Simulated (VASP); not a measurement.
Write the native input for VASP 6.6.1 that does the following.

```
Task                   : single point
Functional             : PBEsol
Potentials or basis    : VASP PAW PBE potentials, release 64 (Se, Mg)
Cutoff                 : 600 eV
k mesh                 : 8 × 8 × 8
Occupations            : fermi-dirac, width 0.05 eV
Spin                   : no spin polarisation
Dipole correction      : no
Further INCAR settings : ALGO = Normal; EDIFF = 1e-06; NBANDS = 11
```

The structure of MgSe lies in POSCAR:

```
MgSe
1.0
    0.0000000000      2.6886644034      2.6886644034
    2.6886644034      0.0000000000      2.6886644034
    2.6886644034      2.6886644034      0.0000000000
Se Mg
1 1
Direct
    0.5000000000      0.5000000000      0.5000000000
    0.0000000000      0.0000000000      0.0000000000
```

These files were run (other wordings do the same):

INCAR

```
  PREC = Accurate
  ENCUT = 600
  EDIFF = 1E-6
  ISMEAR = -1
  SIGMA = 0.05
  LREAL = F
  LASPH = T
  NELM = 120
  ALGO = Normal
  ISIF = 2
  LWAVE = F
  LCHARG = F
  GGA = PS
  NBANDS = 11
  GGA_COMPAT = F
```

KPOINTS

```
regular mesh
0
Gamma
  8 8 8
```

Potentials or basis: VASP PAW PBE potentials, release 64 (Se, Mg).

The run is started by

```bash
$ cat potpaw_PBE.64/Se/POTCAR potpaw_PBE.64/Mg/POTCAR > POTCAR
$ mpirun -np 1 vasp_std > vasp.out
```

Results of the run:

* Pressure: 2.8 GPa
* Band gap on the k mesh: 1.83 eV (least direct gap 2.78 eV)

Caveat: the PAW data sets were made with another functional, which shifts forces and pressure a little.

Run time: 28 s on 1 thread of Intel Xeon 8259CL, on a shared host, peak memory 0.17 GiB.
